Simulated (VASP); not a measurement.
## NiSO: relaxation of cell and atoms with PBE

NiSO, a slab with vacuum:

```
Ni O S
1.0
     3.03272    0.00000    0.00000
    -1.51636    2.62641    0.00000
     0.00000    0.00000   18.00000
Ni O S
1 1 1
Direct
  0.00000 0.00000 0.50000
  0.33333 0.66667 0.56846
  0.66667 0.33333 0.43154
```

| Item | Value |
| --- | --- |
| Program | VASP 6.6.1 |
| Task | relaxation of cell and atoms |
| Functional | PBE |
| Potentials or basis | VASP PAW PBE potentials, release 64 (Ni, O, S) |
| Cutoff | 700 eV |
| k mesh | 12 × 12 × 1 |
| Occupations | fermi-dirac, width 0.02 eV |
| Spin | no spin polarisation |
| Dipole correction | yes |
| Further INCAR settings | ALGO = Normal; EDIFF = 1e-07; NELMDL = -8; IBRION = 2; EDIFFG = -0.005; NSW = 80; ISIF = 3 |

```
Relaxed cell                          : a = 3.091 Å, b = 3.091 Å, c = 18.000 Å, α = 90.00°, β = 90.00°, γ = 120.00°
Space group after relaxing (to 0.1 Å) : P3m1 (No. 156)
Energy gained by relaxing             : 183.5 meV/atom
Ionic steps                           : 20
Largest force after relaxing          : 0.003 eV/Å
Band gap on the k mesh                : 0.37 eV (least direct gap 0.90 eV)
```

Forces on the atoms (eV/Å):
```
Ni   0.000  0.000 -0.003
O    0.000  0.000  0.000
S    0.000  0.000  0.003
```

Step by step:
```
step  energy change (eV)  largest force (eV/Å)  pressure (GPa)  volume (Å³)
   1              0.0000                3.2304           -1.26       143.37
   2             -0.4610                1.0828           -1.08       143.72
   3             -0.4639                1.0282           -1.16       143.70
   4             -0.5060                0.3786            0.68       141.17
   5             -0.5060                0.3838            0.60       141.27
   6             -0.5380                0.1541            0.37       144.69
   7             -0.5431                0.3899            0.27       146.62
   8             -0.5481                0.1870           -0.42       149.92
   9             -0.5495                0.1263           -0.22       148.86
  10             -0.5495                0.1299           -0.20       148.80
  11             -0.5502                0.0654            0.04       148.44
  12             -0.5503                0.0422           -0.01       148.53
  13             -0.5504                0.0088            0.01       148.61
  14             -0.5504                0.0109            0.01       148.63
  15             -0.5504                0.0156            0.03       148.64
  16             -0.5504                0.0145           -0.03       148.95
  17             -0.5504                0.0140           -0.03       148.92
  18             -0.5504                0.0136           -0.03       148.88
  19             -0.5505                0.0052           -0.01       148.89
  20             -0.5505                0.0033           -0.02       148.89
```

Final structure:
```cif
data_structure
_symmetry_space_group_name_H-M 'P 1'
_symmetry_Int_Tables_number 1
_cell_length_a 3.0905
_cell_length_b 3.0905
_cell_length_c 18.0000
_cell_angle_alpha 90.000
_cell_angle_beta 90.000
_cell_angle_gamma 120.000
_cell_volume 148.89
loop_
_atom_site_label
_atom_site_type_symbol
_atom_site_fract_x
_atom_site_fract_y
_atom_site_fract_z
_atom_site_occupancy
Ni1 Ni 0.00000 0.00000 0.50633 1
O1 O 0.33333 0.66667 0.55607 1
S1 S 0.66667 0.33333 0.43760 1
```

Levels at points of the mesh, in eV from the valence-band top:
| k point | band 8 | band 9 | band 10 | band 11 | band 12 | band 13 | band 14 | band 15 |
| --- | --- | --- | --- | --- | --- | --- | --- | --- |
| (0.00, 0.00, 0.00) | -1.61 | -0.29 | -0.19 | -0.19 | 2.35 | 2.35 | 4.98 | 6.44 |
| (0.50, 0.00, 0.00) | -2.31 | -1.62 | -1.46 | -0.93 | 1.44 | 1.93 | 6.43 | 7.57 |

Wall time 13 min on 1 thread of Intel(R) Xeon(R) 6975P-C (Granite Rapids), with other jobs on the host, peak memory 0.42 GiB.

Caveat: the relaxation moved the vacuum too, so the length across it says nothing of the material; the run has no spin polarisation. Spin polarisation is off, so any magnetic state and its effect on volume and gap are missing.
